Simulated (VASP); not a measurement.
# ZnS (P1) in VASP: single point with r2SCAN

Aim: the single point of ZnS with r2SCAN.

Program: VASP 6.6.1. These are calculated values, not measurements. Logs are shortened: lines on timing, memory, paths and dates and some standing lists are left out, and cuts for length are marked.

## (1) The cell of the first run

The typed cell holds 8 atoms: a = 3.807 Å, b = 3.807 Å, c = 12.491 Å, α = 90.00°, β = 90.00°, γ = 120.00°.

## (2) Single point, r2SCAN (atoms displaced along a vibrational mode)

The input, POSCAR:

```
ZnS
1.0
    3.8067217473      0.0000000000      0.0000000000
   -1.9033608736      3.2967177383      0.0000000000
    0.0000000000      0.0000000000     12.4914703042
Zn S
4 4
Direct
    0.3186835225      0.6559422608      0.0026940355
    0.3479831442      0.6773910725      0.5026940355
    0.6666666667      0.3333333333      0.2526940355
    0.6666666667      0.3333333333      0.7526940355
    0.3327129043      0.6662124811      0.1898059645
    0.3339537623      0.6671208522      0.6898059645
    0.6798260907      0.3429667003      0.4398059645
    0.6535072427      0.3236999664      0.9398059645
```

The input, INCAR.step1:

```
SYSTEM = ZnS
ALGO = Normal ; EDIFF = 1E-4
ENCUT = 520 ; GGA = PE
ISMEAR = 0 ; LASPH = .True.
LCHARG = .False. ; LREAL = .False.
LWAVE = .True. ; NBANDS = 46
NELM = 60 ; PREC = Accurate
SIGMA = 0.05
```

The input, INCAR.step2:

```
SYSTEM = ZnS
ALGO = Normal ; EDIFF = 1E-7
ENCUT = 520 ; ISIF = 2
ISMEAR = 0 ; ISTART = 1
LASPH = .True. ; LCHARG = .False.
LMIXTAU = .True. ; LREAL = .False.
LWAVE = .False. ; METAGGA = R2SCAN
NBANDS = 46 ; NELM = 60
PREC = Accurate ; SIGMA = 0.05
```

The input, KPOINTS:

```
k-points
0
Gamma
  6 6 2
  0 0 0
```

Potentials or basis: VASP PAW PBE potentials, release 64 (Zn, S).

Started as:

```
$ cat potpaw_PBE.64/Zn/POTCAR potpaw_PBE.64/S/POTCAR > POTCAR
$ cp INCAR.step1 INCAR
$ mpirun -np 1 vasp_std > vasp.out
$ cp INCAR.step2 INCAR
$ mpirun -np 1 vasp_std > vasp.out
```

OUTCAR:

```text
SYSTEM = ZnS
   EDIFF = 1E-7
   ENCUT = 520
   ISIF = 2
   ISMEAR = 0
   ISTART = 1
   LASPH = .True.
   LREAL = .False.
   METAGGA = R2SCAN
   NELM = 60
   PREC = Accurate

 ion  position               nearest neighbor table
   1  0.319  0.656  0.003-   8 2.33   8 2.34   8 2.34   5 2.34
   2  0.348  0.677  0.503-   7 2.33   7 2.33   6 2.34   7 2.34
   3  0.667  0.333  0.253-   5 2.33   5 2.33   5 2.34   7 2.34
   4  0.667  0.333  0.753-   6 2.33   6 2.33   6 2.34   8 2.34
   5  0.333  0.666  0.190-   3 2.33   3 2.33   3 2.34   1 2.34
   6  0.334  0.667  0.690-   4 2.33   4 2.33   4 2.34   2 2.34
   7  0.680  0.343  0.440-   2 2.33   2 2.33   3 2.34   2 2.34
   8  0.654  0.324  0.940-   1 2.33   1 2.34   1 2.34   4 2.34

  LATTYP: Found a hexagonal cell.
 ALAT       =     3.8067217473
 C/A-ratio  =     3.2814245783

  Lattice vectors:

 A1 = (   3.8067217473,   0.0000000000,   0.0000000000)
 A2 = (  -1.9033608736,   3.2967177383,   0.0000000000)
 A3 = (   0.0000000000,   0.0000000000,  12.4914703042)

Analysis of symmetry for initial positions (statically):
=====================================================================
 Subroutine PRICEL returns:
 Original cell was already a primitive cell.

 Routine SETGRP: Setting up the symmetry group for a
 hexagonal supercell.

 Subroutine GETGRP returns: Found  1 space group operations
 (whereof  1 operations were pure point group operations)
 out of a pool of 24 trial point group operations.

The static configuration has the point symmetry C_1 .

Analysis of symmetry for dynamics (positions and initial velocities):
=====================================================================
 Subroutine PRICEL returns:
 Original cell was already a primitive cell.

 Routine SETGRP: Setting up the symmetry group for a
 hexagonal supercell.

 Subroutine GETGRP returns: Found  1 space group operations
 (whereof  1 operations were pure point group operations)
 out of a pool of 24 trial point group operations.

The dynamic configuration has the point symmetry C_1 .

 Subroutine INISYM returns: Found  1 space group operations
 (whereof  1 operations are pure point group operations),
 and found     1 'primitive' translations

----------------------------------------------------------------------------------------

                                     Primitive cell

  volume of cell :     156.7640

  direct lattice vectors                    reciprocal lattice vectors
     3.806721747  0.000000000  0.000000000     0.262693222  0.151666002  0.000000000
    -1.903360874  3.296717738  0.000000000     0.000000000  0.303332005  0.000000000
     0.000000000  0.000000000 12.491470304     0.000000000  0.000000000  0.080054627

  length of vectors
     3.806721747  3.806721747 12.491470304     0.303332005  0.303332005  0.080054627

  position of ions in fractional coordinates (direct lattice)
     0.318683523  0.655942261  0.002694035
     0.347983144  0.677391073  0.502694035
     0.666666667  0.333333333  0.252694035
     0.666666667  0.333333333  0.752694035
     0.332712904  0.666212481  0.189805965
     0.333953762  0.667120852  0.689805965
     0.679826091  0.342966700  0.439805965
     0.653507243  0.323699966  0.939805965

  ion indices of the primitive-cell ions
   primitive index   ion index
                 1           1
                 2           2
                 3           3
                 4           4
                 5           5
                 6           6
                 7           7
                 8           8

----------------------------------------------------------------------------------------

 KPOINTS: k-points

Automatic generation of k-mesh.
 Grid dimensions read from file:
 generate k-points for:    6    6    2

 Generating k-lattice:

  Cartesian coordinates                     Fractional coordinates (reciprocal lattice)
     0.043782204  0.025277667  0.000000000     0.166666667  0.000000000  0.000000000
     0.000000000  0.050555334  0.000000000     0.000000000  0.166666667  0.000000000
     0.000000000  0.000000000  0.040027314     0.000000000  0.000000000  0.500000000

  Length of vectors
     0.050555334  0.050555334  0.040027314

  Shift w.r.t. Gamma in fractional coordinates (k-lattice)
     0.000000000  0.000000000  0.000000000

 Subroutine IBZKPT returns following result:
 ===========================================

 Found     40 irreducible k-points:

 Following reciprocal coordinates:
            Coordinates               Weight
  0.000000  0.000000  0.000000      1.000000
  0.166667  0.000000  0.000000      2.000000
  0.000000  0.166667  0.000000      2.000000
 -0.166667  0.166667  0.000000      2.000000
  0.333333  0.000000  0.000000      2.000000
  0.000000  0.333333  0.000000      2.000000
[... 16 lines left out ...]
  0.000000  0.166667  0.500000      2.000000
 -0.166667  0.166667  0.500000      2.000000
 [... further k-points ...]
   k-points           NKPTS =     40   k-points in BZ     NKDIM =     40   number of bands    NBANDS=     46
   number of dos      NEDOS =    301   number of ions     NIONS =      8
   total plane-waves  NPLWV =  75264
   dimension x,y,z NGX =    28 NGY =   28 NGZ =   96
   dimension x,y,z NGXF=    56 NGYF=   56 NGZF=  192
   ions per type =               4   4
   NGX,Y,Z   is equivalent  to a cutoff of  12.23, 12.23, 12.78 a.u.
   NGXF,Y,Z  is equivalent  to a cutoff of  24.46, 24.46, 25.55 a.u.
 SYSTEM =  ZnS
   PREC   = accura    normal or accurate (medium, high low for compatibility)
   ISTART =      1    job   : 0-new  1-cont  2-samecut
   ICHARG =      0    charge: 1-file 2-atom 10-const
   ISPIN  =      1    spin polarized calculation?
   LNONCOLLINEAR =      F non collinear calculations
   LSORBIT =      F    spin-orbit coupling
   LASPH  =      T    aspherical Exc in radial PAW
   ENCUT  =  520.0 eV  38.22 Ry    6.18 a.u.   7.08  7.08 23.23*2*pi/ulx,y,z
   NELM   =     60;   NELMIN=  2; NELMDL=  0     # of ELM steps
   EDIFF  = 0.1E-06   stopping-criterion for ELM
   LREAL  =      F    real-space projection
   EDIFFG = 0.1E-05   stopping-criterion for IOM
   NSW    =      0    number of steps for IOM
   IBRION =     -1    ionic relax: 0-MD 1-quasi-New 2-CG
   NFREE  =      0    steps in history (QN), initial steepest desc. (CG)
   ISIF   =      2    stress and relaxation
   ISYM   =      2    0-nonsym 1-usesym 2-fastsym
   POTIM  = 0.5000    time-step for ionic-motion
   TEBEG  =    0.0;   TEEND  =   0.0 temperature during run
   PSTRESS=    0.0 pullay stress
   NELECT =      72.0000    total number of electrons
   NUPDOWN=      -1.0000    fix difference up-down
   EMIN   =  10.00;   EMAX   =-10.00  energy-range for DOS
   EFERMI =   0.00;   METHOD = LEGACY
   ISMEAR =     0;   SIGMA  =   0.05  broadening in eV -4-tet -1-fermi 0-gaus
   EFERMI_NEDOS =   21; number of points for ismear=-14 and -15
   IALGO  =     38    algorithm
   IMIX   =      4    mixing-type and parameters
     AMIX     =   0.40;   BMIX     =  1.00
     AMIX_MAG =   1.60;   BMIX_MAG =  1.00
  volume/ion in A,a.u.               =      19.60       132.24
  Fermi-wavevector in a.u.,A,eV,Ry     =   1.263097  2.386908 21.706940  1.595415
  Thomas-Fermi vector in A             =   2.396472
   LORBIT       =      0    0 simple, 1 ext, 2 COOP (PROOUT), +10 PAW based schemes
   METAGGA = R2SCAN    functional components
   LHFCALC =     F    Hartree Fock is set to
   AEXX    =    0.0000 exact exchange contribution
   IVDW    =     0    specifies the selected vdW correction
   LEPSILON=     F    determine dielectric tensor
   LRPA    =     F    only Hartree local field effects (RPA)
 non-spin polarized calculation
 Gauss-broadening in eV      SIGMA  =   0.05
  energy-cutoff  :      520.00
  volume of cell :      156.76
 maximum number of plane-waves:      4251
   NGX = 15   NGY = 15   NGZ = 47

 number of electron      72.0000010 magnetization

 Free energy of the ion-electron system (eV)
  ---------------------------------------------------
  ext. energy  EPLUGINS =         0.00000000
  ---------------------------------------------------
  free energy    TOTEN  =       -75.43923999 eV

  energy without entropy =      -75.43923999  energy(sigma->0) =      -75.43923999

 E-fermi :   2.1458     XC(G=0): -10.3108

 val. band max:        1.9151407586   @ k =   0.0000   0.0000   0.0000
 cond. band min:       4.6989501963   @ k =   0.0000   0.0000   0.0000
 fundamental gap:      2.7838094377
 Fermi energy:         2.1458292519

 k-point     1 :       0.0000    0.0000    0.0000
  band No.  band energies     occupation
      1     -11.8344      2.00000
      2     -11.3954      2.00000
      3     -11.3952      2.00000
      4     -10.8741      2.00000
      5      -4.6197      2.00000
      6      -4.6055      2.00000
[... 38 lines left out ...]
     45       9.1755      0.00000
     46       9.1785      0.00000

 k-point     2 :       0.1667    0.0000    0.0000
  band No.  band energies     occupation
      1     -11.6463      2.00000
      2     -11.2407      2.00000
      3     -11.2405      2.00000
      4     -10.7721      2.00000
      5      -4.6161      2.00000
      6      -4.6063      2.00000
[... 38 lines left out ...]
     45       9.2245      0.00000
     46       9.8137      0.00000

 k-point     3 :       0.0000    0.1667    0.0000
  band No.  band energies     occupation
      1     -11.6463      2.00000
      2     -11.2407      2.00000
      3     -11.2405      2.00000
      4     -10.7721      2.00000
      5      -4.6157      2.00000
      6      -4.6060      2.00000
[... 38 lines left out ...]
     45       9.2232      0.00000
     46       9.8160      0.00000

 k-point     4 :      -0.1667    0.1667    0.0000
  band No.  band energies     occupation
      1     -11.6463      2.00000
      2     -11.2407      2.00000
      3     -11.2405      2.00000
      4     -10.7721      2.00000
      5      -4.6151      2.00000
      6      -4.6055      2.00000
[... 920 lines left out ...]
     45       9.3566      0.00000
     46       9.3828      0.00000

 k-point    23 :       0.0000    0.1667    0.5000
  band No.  band energies     occupation
      1     -11.5331      2.00000
      2     -11.5326      2.00000
      3     -10.9176      2.00000
      4     -10.9167      2.00000
      5      -4.6281      2.00000
      6      -4.6261      2.00000
[... 38 lines left out ...]
     45       9.3618      0.00000
     46       9.3924      0.00000

 k-point    24 :      -0.1667    0.1667    0.5000
  band No.  band energies     occupation
      1     -11.5330      2.00000
      2     -11.5328      2.00000
      3     -10.9173      2.00000
      4     -10.9170      2.00000
      5      -4.6274      2.00000
      6      -4.6267      2.00000
[... 38 lines left out ...]
     45       9.3704      0.00000
     46       9.3954      0.00000

 [... further k-points ...]

------------------------ aborting loop because EDIFF is reached ----------------------------------------

  FORCE on cell =-STRESS in cart. coord.  units (eV):
  Direction    XX          YY          ZZ          XY          YZ          ZX
  --------------------------------------------------------------------------------------
  -------------------------------------------------------------------------------------
  Total        0.0220244      0.0185538     -0.0079525      0.0005074     -0.0075452     -0.0023705
  in kB        0.2250958      0.1896256     -0.0812770      0.0051860     -0.0771145     -0.0242269
  external PRESSURE =       0.1111481 kB  Pullay stress =       0.0000000 kB

 VOLUME and BASIS-vectors are now :
 -----------------------------------------------------------------------------
  energy-cutoff  :      520.00
  volume of cell :      156.76
      direct lattice vectors                 reciprocal lattice vectors
     3.806721747  0.000000000  0.000000000     0.262693222  0.151666002  0.000000000
    -1.903360874  3.296717738  0.000000000     0.000000000  0.303332005  0.000000000
     0.000000000  0.000000000 12.491470304     0.000000000  0.000000000  0.080054627

 POSITION                                       TOTAL-FORCE (eV/Angst)
 -----------------------------------------------------------------------------------
     -0.03536      2.16246      0.03365         0.031584      0.031752      0.008136
      0.03536      2.23317      6.27939        -0.026451     -0.007430      0.011175
      1.90336      1.09891      3.15652        -0.001325     -0.003995      0.002500
      1.90336      1.09891      9.40226        -0.001474     -0.004163      0.002480
     -0.00150      2.19631      2.37096         0.000817     -0.003837     -0.005825
      0.00150      2.19931      8.61669        -0.000218     -0.004823     -0.006046
      1.93512      1.13066      5.49382        -0.014076     -0.016097     -0.006115
      1.87160      1.06715     11.73956         0.011143      0.008593     -0.006305
 -----------------------------------------------------------------------------------
    total drift:                                0.005193      0.033552      0.037909

  FREE ENERGIE OF THE ION-ELECTRON SYSTEM (eV)
  ---------------------------------------------------
  free  energy   TOTEN  =       -75.4392399942 eV

  energy  without entropy=      -75.4392399942  energy(sigma->0) =      -75.43923999
```

It took 30 min on 1 thread of AMD EPYC 9755, shared host; peak memory 0.37 GiB.

What came out:

| Property | Result |
| --- | --- |
| Free energy | -75.4392 eV |
| Pressure | 0.0 GPa |
| Largest force | 0.046 eV/Å |
| Band gap on the k mesh | 2.78 eV |

Forces on the atoms (eV/Å):
```
Zn   0.032  0.032  0.008
Zn  -0.026 -0.007  0.011
Zn  -0.001 -0.004  0.003
Zn  -0.001 -0.004  0.002
S    0.001 -0.004 -0.006
S    0.000 -0.005 -0.006
S   -0.014 -0.016 -0.006
S    0.011  0.009 -0.006
```

Levels at points of the mesh, in eV from the valence-band top:
| k point | band 32 | band 33 | band 34 | band 35 | band 36 | band 37 | band 38 | band 39 | band 40 | band 41 |
| --- | --- | --- | --- | --- | --- | --- | --- | --- | --- | --- |
| (0.00, 0.00, 0.00) | -0.48 | -0.48 | -0.08 | 0.00 | 0.00 | 2.78 | 3.62 | 4.11 | 4.11 | 6.79 |
| (0.50, 0.00, 0.00) | -1.68 | -1.66 | -1.66 | -1.66 | -0.91 | 3.95 | 3.96 | 4.05 | 4.78 | 5.43 |
| (0.00, 0.50, 0.00) | -1.68 | -1.67 | -1.66 | -1.65 | -0.91 | 3.95 | 3.96 | 4.05 | 4.77 | 5.44 |
| (0.50, 0.50, 0.00) | -1.68 | -1.68 | -1.66 | -1.65 | -0.91 | 3.96 | 3.96 | 4.05 | 4.77 | 5.45 |
| (0.00, 0.00, 0.50) | -0.79 | -0.15 | -0.15 | -0.14 | -0.14 | 3.66 | 3.66 | 3.78 | 3.78 | 6.76 |
| (0.50, 0.00, 0.50) | -2.12 | -1.49 | -1.42 | -1.15 | -1.15 | 3.85 | 3.94 | 4.17 | 4.21 | 6.10 |
| (0.00, 0.50, 0.50) | -2.12 | -1.48 | -1.43 | -1.15 | -1.15 | 3.86 | 3.93 | 4.18 | 4.20 | 6.11 |
| (0.50, 0.50, 0.50) | -2.12 | -1.47 | -1.45 | -1.15 | -1.14 | 3.88 | 3.91 | 4.18 | 4.19 | 6.14 |

Caveat: the cell differs from its parent crystal (atoms displaced along a vibrational mode); the PAW data sets were made with another functional, which shifts forces and pressure a little.
